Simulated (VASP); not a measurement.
# CmAs (Fm-3m) in VASP: a series of runs

CmAs is run at these levels: PBE+U; tasks: single point.

Program: VASP 6.6.1. These are calculated values, not measurements. Logs are shortened: lines on timing, memory, paths and dates and some standing lists are left out, and cuts for length are marked.

### 1 The cell of the first run

The structure is cubic, space group Fm-3m (No. 225). The conventional cell has a = 6.087 Å, b = 6.087 Å, c = 6.087 Å, α = 90.00°, β = 90.00°, γ = 90.00°. Within 4.0 Å of Cm (site symmetry m-3m) lie 6 As at 3.04 Å. As (site symmetry m-3m) has 6 Cm at 3.04 Å within 4.0 Å.

### 2 Single point, PBE+U, collinear spin

Input file INCAR:

```
PREC     = Accurate       # precision mode
ENCUT    = 520            # plane-wave cutoff, eV
EDIFF    = 1E-6           # SCF threshold, eV
ISMEAR   = 0              # smearing method
SIGMA    = 0.05           # smearing width, eV
LREAL    = F              # projectors in reciprocal space
LASPH    = T              # aspherical terms in the spheres
NELM     = 150            # most SCF steps
ALGO     = Normal         # electronic algorithm
ISIF     = 2              # what is computed and relaxed
LWAVE    = F              # write WAVECAR
LCHARG   = T              # write CHGCAR
ISPIN    = 2              # spin polarisation
MAGMOM   = 7 0            # initial moments
LORBIT   = 11             # projections on sites
LMAXMIX  = 6              # l up to which the mixer works
LDAU     = T              # DFT+U
LDAUTYPE = 2            
LDAUL    = 3 -1           # shell
LDAUU    = 4 0            # U, eV
LDAUJ    = 0 0          
LDAUPRINT= 1            
GGA      = PE             # functional
LELF     = T              # ELF
LVHAR    = T            
NBANDS   = 22             # bands
```

Input file KPOINTS:

```
regular mesh
0
Gamma
  8 8 8
```

Input file POSCAR:

```
CmAs
1.0
    0.0000000000      3.0437133436      3.0437133436
    3.0437133436      0.0000000000      3.0437133436
    3.0437133436      3.0437133436      0.0000000000
Cm As
1 1
Direct
    0.5000000000      0.5000000000      0.5000000000
    0.0000000000      0.0000000000      0.0000000000
```

Potentials or basis: VASP PAW PBE potentials, release 64 (Cm, As).

Command:

```console
> cat potpaw_PBE.64/Cm/POTCAR potpaw_PBE.64/As/POTCAR > POTCAR
> mpirun -np 1 vasp_std > vasp.out
```

OUTCAR:

```text
PREC = Accurate
   ENCUT = 520
   EDIFF = 1E-6
   ISMEAR = 0
   LREAL = F
   LASPH = T
   NELM = 150
   ISIF = 2
   ISPIN = 2
   LORBIT = 11
   GGA = PE

 ion  position               nearest neighbor table
   1  0.500  0.500  0.500-   2 3.04   2 3.04   2 3.04   2 3.04   2 3.04   2 3.04
   2  0.000  0.000  0.000-   1 3.04   1 3.04   1 3.04   1 3.04   1 3.04   1 3.04

  LATTYP: Found a face centered cubic cell.
 ALAT       =     6.0874266872

  Lattice vectors:

 A1 = (   0.0000000000,   3.0437133436,   3.0437133436)
 A2 = (   3.0437133436,   0.0000000000,   3.0437133436)
 A3 = (   3.0437133436,   3.0437133436,   0.0000000000)

Analysis of symmetry for initial positions (statically):
=====================================================================
 Subroutine PRICEL returns:
 Original cell was already a primitive cell.

 Routine SETGRP: Setting up the symmetry group for a
 face centered cubic supercell.

 Subroutine GETGRP returns: Found 48 space group operations
 (whereof 48 operations were pure point group operations)
 out of a pool of 48 trial point group operations.

The static configuration has the point symmetry O_h .

Analysis of symmetry for dynamics (positions and initial velocities):
=====================================================================
 Subroutine PRICEL returns:
 Original cell was already a primitive cell.

 Routine SETGRP: Setting up the symmetry group for a
 face centered cubic supercell.

 Subroutine GETGRP returns: Found 48 space group operations
 (whereof 48 operations were pure point group operations)
 out of a pool of 48 trial point group operations.

The dynamic configuration has the point symmetry O_h .

Analysis of structural, dynamic, and magnetic symmetry:
=====================================================================
 Subroutine PRICEL returns:
 Original cell was already a primitive cell.

 Routine SETGRP: Setting up the symmetry group for a
 face centered cubic supercell.

 Subroutine GETGRP returns: Found 48 space group operations
 (whereof 48 operations were pure point group operations)
 out of a pool of 48 trial point group operations.

The overall configuration has the point symmetry O_h .

 Subroutine INISYM returns: Found 48 space group operations
 (whereof 48 operations are pure point group operations),
 and found     1 'primitive' translations

----------------------------------------------------------------------------------------

                                     Primitive cell

  volume of cell :      56.3951

  direct lattice vectors                    reciprocal lattice vectors
     0.000000000  3.043713344  3.043713344    -0.164273026  0.164273026  0.164273026
     3.043713344  0.000000000  3.043713344     0.164273026 -0.164273026  0.164273026
     3.043713344  3.043713344  0.000000000     0.164273026  0.164273026 -0.164273026

  length of vectors
     4.304460690  4.304460690  4.304460690     0.284529227  0.284529227  0.284529227

  position of ions in fractional coordinates (direct lattice)
     0.500000000  0.500000000  0.500000000
     0.000000000  0.000000000  0.000000000

  ion indices of the primitive-cell ions
   primitive index   ion index
                 1           1
                 2           2

----------------------------------------------------------------------------------------

[... 74 lines left out ...]
   NFREE  =      0    steps in history (QN), initial steepest desc. (CG)
   ISIF   =      2    stress and relaxation
   ISYM   =      2    0-nonsym 1-usesym 2-fastsym
   POTIM  = 0.5000    time-step for ionic-motion
   TEBEG  =    0.0;   TEEND  =   0.0 temperature during run
   PSTRESS=    0.0 pullay stress
   NELECT =      23.0000    total number of electrons
   NUPDOWN=      -1.0000    fix difference up-down
   EMIN   =  10.00;   EMAX   =-10.00  energy-range for DOS
   EFERMI =   0.00;   METHOD = LEGACY
   ISMEAR =     0;   SIGMA  =   0.05  broadening in eV -4-tet -1-fermi 0-gaus
   EFERMI_NEDOS =   21; number of points for ismear=-14 and -15
   IALGO  =     38    algorithm
   IMIX   =      4    mixing-type and parameters
     AMIX     =   0.40;   BMIX     =  1.00
     AMIX_MAG =   1.60;   BMIX_MAG =  1.00
  volume/ion in A,a.u.               =      28.20       190.29
  Fermi-wavevector in a.u.,A,eV,Ry     =   1.214051  2.294224 20.053906  1.473920
  Thomas-Fermi vector in A             =   2.349484
   LORBIT       =     11    0 simple, 1 ext, 2 COOP (PROOUT), +10 PAW based schemes
 LDA+U is selected, type is set to LDAUTYPE =  2
   angular momentum for each species LDAUL =     3   -1
   U (eV)           for each species LDAUU =   4.0  0.0
   J (eV)           for each species LDAUJ =   0.0  0.0
   GGA     = PE    functional components
   LHFCALC =     F    Hartree Fock is set to
   AEXX    =    0.0000 exact exchange contribution
   IVDW    =     0    specifies the selected vdW correction
   LEPSILON=     F    determine dielectric tensor
   LRPA    =     F    only Hartree local field effects (RPA)
 spin polarized calculation
 Gauss-broadening in eV      SIGMA  =   0.05
  energy-cutoff  :      520.00
  volume of cell :       56.40
 maximum number of plane-waves:      1540
   NGX = 17   NGY = 17   NGZ = 17

atom =   1  type =  1  l = 3

 onsite density matrix

spin component  1

  0.9900 -0.0000 -0.0001  0.0000  0.0000  0.0000  0.0000
 -0.0000  0.9904  0.0000 -0.0000 -0.0000  0.0000 -0.0000
 -0.0001  0.0000  0.9901  0.0000 -0.0000  0.0000 -0.0000
  0.0000 -0.0000  0.0000  0.9900  0.0000  0.0000  0.0000
  0.0000 -0.0000 -0.0000  0.0000  0.9901  0.0000  0.0001
  0.0000  0.0000  0.0000  0.0000  0.0000  0.9902  0.0000
  0.0000 -0.0000 -0.0000  0.0000  0.0001  0.0000  0.9900

spin component  2

  0.0120 -0.0000  0.0051 -0.0000  0.0000  0.0000 -0.0000
 -0.0000  0.0005 -0.0000  0.0000 -0.0000 -0.0000  0.0000
  0.0051 -0.0000  0.0094  0.0000 -0.0000 -0.0000 -0.0000
 -0.0000  0.0000  0.0000  0.0160  0.0000  0.0000  0.0000
  0.0000 -0.0000 -0.0000  0.0000  0.0094  0.0000 -0.0051
  0.0000 -0.0000 -0.0000  0.0000  0.0000  0.0054  0.0000
 -0.0000  0.0000 -0.0000  0.0000 -0.0051  0.0000  0.0120

 occupancies and eigenvectors

  o =  0.0005  v =  0.0000  0.0000  0.0000  0.0000  0.0000  0.0000  0.0000 -0.0000  1.0000  0.0000 -0.0000 -0.0000  0.0000 -0.0000      0.0000  0.0000  0.0000  0.0000  0.0000  0.0000  0.0000  0.0000  0.0000  0.0000  0.0000  0.0000  0.0000  0.0000
  o =  0.0054  v =  0.0000  0.0000  0.0000  0.0000  0.0000  0.0000  0.0000 -0.0114  0.0000  0.0148  0.0000  0.7904 -0.0049  0.6123      0.0000  0.0000  0.0000  0.0000  0.0000  0.0000  0.0000  0.0000  0.0000  0.0000  0.0000  0.0000  0.0000  0.0000
  o =  0.0054  v =  0.0000  0.0000  0.0000  0.0000  0.0000  0.0000  0.0000 -0.6122 -0.0000  0.7904 -0.0000 -0.0147  0.0083 -0.0114      0.0000  0.0000  0.0000  0.0000  0.0000  0.0000  0.0000  0.0000  0.0000  0.0000  0.0000  0.0000  0.0000  0.0000
  o =  0.0054  v =  0.0000  0.0000  0.0000  0.0000  0.0000  0.0000  0.0000  0.0050 -0.0000 -0.0065  0.0000  0.0040  1.0000  0.0031      0.0000  0.0000  0.0000  0.0000  0.0000  0.0000  0.0000  0.0000  0.0000  0.0000  0.0000  0.0000  0.0000  0.0000
  o =  0.0160  v =  0.0000  0.0000  0.0000  0.0000  0.0000  0.0000  0.0000 -0.0000 -0.0000  0.0000 -0.0069 -0.6124  0.0000  0.7906      0.0000  0.0000  0.0000  0.0000  0.0000  0.0000  0.0000  0.0000  0.0000  0.0000  0.0000  0.0000  0.0000  0.0000
  o =  0.0160  v =  0.0000  0.0000  0.0000  0.0000  0.0000  0.0000  0.0000  0.7906  0.0000  0.6124 -0.0000  0.0000 -0.0000 -0.0000      0.0000  0.0000  0.0000  0.0000  0.0000  0.0000  0.0000  0.0000  0.0000  0.0000  0.0000  0.0000  0.0000  0.0000
  o =  0.0160  v =  0.0000  0.0000  0.0000  0.0000  0.0000  0.0000  0.0000 -0.0000 -0.0000 -0.0000 -1.0000  0.0042  0.0000 -0.0054      0.0000  0.0000  0.0000  0.0000  0.0000  0.0000  0.0000  0.0000  0.0000  0.0000  0.0000  0.0000  0.0000  0.0000
  o =  0.9900  v =  0.0000  0.0000  0.0000  0.9664  0.1574 -0.0000 -0.2032  0.0000  0.0000  0.0000  0.0000  0.0000  0.0000  0.0000      0.0000  0.0000  0.0000  0.0000  0.0000  0.0000  0.0000  0.0000  0.0000  0.0000  0.0000  0.0000  0.0000  0.0000
  o =  0.9900  v =  0.0000 -0.0000 -0.0000  0.2570 -0.5918 -0.0000  0.7640  0.0000  0.0000  0.0000  0.0000  0.0000  0.0000  0.0000      0.0000  0.0000  0.0000  0.0000  0.0000  0.0000  0.0000  0.0000  0.0000  0.0000  0.0000  0.0000  0.0000  0.0000
  o =  0.9900  v = -0.7906 -0.0000 -0.6124  0.0000  0.0000  0.0000  0.0000  0.0000  0.0000  0.0000  0.0000  0.0000  0.0000  0.0000      0.0000  0.0000  0.0000  0.0000  0.0000  0.0000  0.0000  0.0000  0.0000  0.0000  0.0000  0.0000  0.0000  0.0000
  o =  0.9902  v =  0.0000  0.0000 -0.0000  0.0000 -0.1063  0.9909 -0.0823  0.0000  0.0000  0.0000  0.0000  0.0000  0.0000  0.0000      0.0000  0.0000  0.0000  0.0000  0.0000  0.0000  0.0000  0.0000  0.0000  0.0000  0.0000  0.0000  0.0000  0.0000
  o =  0.9902  v =  0.0000 -0.0000  0.0000  0.0000  0.7834  0.1345  0.6068  0.0000  0.0000  0.0000  0.0000  0.0000  0.0000  0.0000      0.0000  0.0000  0.0000  0.0000  0.0000  0.0000  0.0000  0.0000  0.0000  0.0000  0.0000  0.0000  0.0000  0.0000
  o =  0.9902  v =  0.6124 -0.0000 -0.7906  0.0000  0.0000  0.0000  0.0000  0.0000  0.0000  0.0000  0.0000  0.0000  0.0000  0.0000      0.0000  0.0000  0.0000  0.0000  0.0000  0.0000  0.0000  0.0000  0.0000  0.0000  0.0000  0.0000  0.0000  0.0000
  o =  0.9904  v =  0.0000  1.0000 -0.0000 -0.0000  0.0000 -0.0000  0.0000  0.0000  0.0000  0.0000  0.0000  0.0000  0.0000  0.0000      0.0000  0.0000  0.0000  0.0000  0.0000  0.0000  0.0000  0.0000  0.0000  0.0000  0.0000  0.0000  0.0000  0.0000

 number of electron      23.0000001 magnetization       6.9976332

 Free energy of the ion-electron system (eV)
  ---------------------------------------------------
  ext. energy  EPLUGINS =         0.00000000
  ---------------------------------------------------
  free energy    TOTEN  =       -24.59476438 eV

  energy without entropy =      -24.59432628  energy(sigma->0) =      -24.59454533

 E-fermi :   6.5733     XC(G=0): -10.0881

 val. band max:        6.3669112755   @ k =   0.0000   0.0000   0.0000
 cond. band min:       6.5804731703   @ k =   0.1250   0.1250   0.0000
 fundamental gap:      0.2135618948
 Fermi energy:         6.5732765745

 spin component 1

 k-point     1 :       0.0000    0.0000    0.0000
  band No.  band energies     occupation
      1     -45.6499      1.00000
      2     -15.3181      1.00000
      3     -15.3181      1.00000
      4     -15.3181      1.00000
      5      -4.1589      1.00000
      6       1.5060      1.00000
[... 1193 lines left out ...]
     21      14.4379      0.00000
     22      16.0936      0.00000

 [... further k-points ...]
[... 5 lines left out ...]
  --------------------------------------------------------------------------------------
  -------------------------------------------------------------------------------------
  Total       -1.2288039     -1.2288039     -1.2288039      0.0000000     -0.0000000      0.0000000
  in kB      -34.9101663    -34.9101663    -34.9101663      0.0000000     -0.0000000      0.0000000
  external PRESSURE =     -34.9101663 kB  Pullay stress =       0.0000000 kB

 VOLUME and BASIS-vectors are now :
 -----------------------------------------------------------------------------
  energy-cutoff  :      520.00
  volume of cell :       56.40
      direct lattice vectors                 reciprocal lattice vectors
     0.000000000  3.043713344  3.043713344    -0.164273026  0.164273026  0.164273026
     3.043713344  0.000000000  3.043713344     0.164273026 -0.164273026  0.164273026
     3.043713344  3.043713344  0.000000000     0.164273026  0.164273026 -0.164273026

 POSITION                                       TOTAL-FORCE (eV/Angst)
 -----------------------------------------------------------------------------------
      3.04371      3.04371      3.04371         0.000000      0.000000     -0.000000
      0.00000      0.00000      0.00000        -0.000000     -0.000000      0.000000
 -----------------------------------------------------------------------------------
    total drift:                               -0.000000     -0.000000      0.000000

  FREE ENERGIE OF THE ION-ELECTRON SYSTEM (eV)
  ---------------------------------------------------
  free  energy   TOTEN  =       -24.5947643831 eV

  energy  without entropy=      -24.5943262782  energy(sigma->0) =      -24.59454533

 total charge

# of ion       s       p       d       f       tot
--------------------------------------------------
    1        2.151   6.239   0.655   6.980  16.025
    2        1.206   1.607   0.012   0.000   2.825
--------------------------------------------------
tot          3.357   7.846   0.667   6.980  18.850

 magnetization (x)

# of ion       s       p       d       f       tot
--------------------------------------------------
    1        0.021  -0.116   0.133   6.853   6.892
    2       -0.010  -0.103   0.004   0.000  -0.108
--------------------------------------------------
tot          0.012  -0.219   0.138   6.853   6.784
```

Run time: 59 s. Hardware: 1 thread of Intel Xeon Platinum 8488C (Sapphire Rapids), shared host; peak memory 0.25 GiB.

Results:

| Quantity | Value |
| --- | --- |
| Free energy | -24.5948 eV |
| Pressure | -3.5 GPa |
| Band gap on the k mesh | zero (filled and empty bands overlap) |
| Net moment | 7.00 μB per cell |
| Site moments | Cm +6.89; As -0.11 μB |
| Valence electrons inside the program's atomic spheres | Cm 16.02; As 2.83 |

Eigenvalues of the final occupation matrices:
| site | spin | trace | eigenvalues |
| --- | --- | --- | --- |
| site 1 f | 1 | 6.93 | 0.99 0.99 0.99 0.99 0.99 0.99 0.99 |
| site 1 f | 2 | 0.06 | 0.00 0.01 0.01 0.01 0.02 0.02 0.02 |

Caveat: the magnetic or orbital state may not be the lowest; the cell stands under tension; spin-orbit coupling is left out, which moves the levels of the heavy elements; the U is typed as a test and isn't derived for this compound.

(Part 1 of 2 ends here.)

The gap in the log of VASP goes by the Fermi energy; the results here count the filled bands.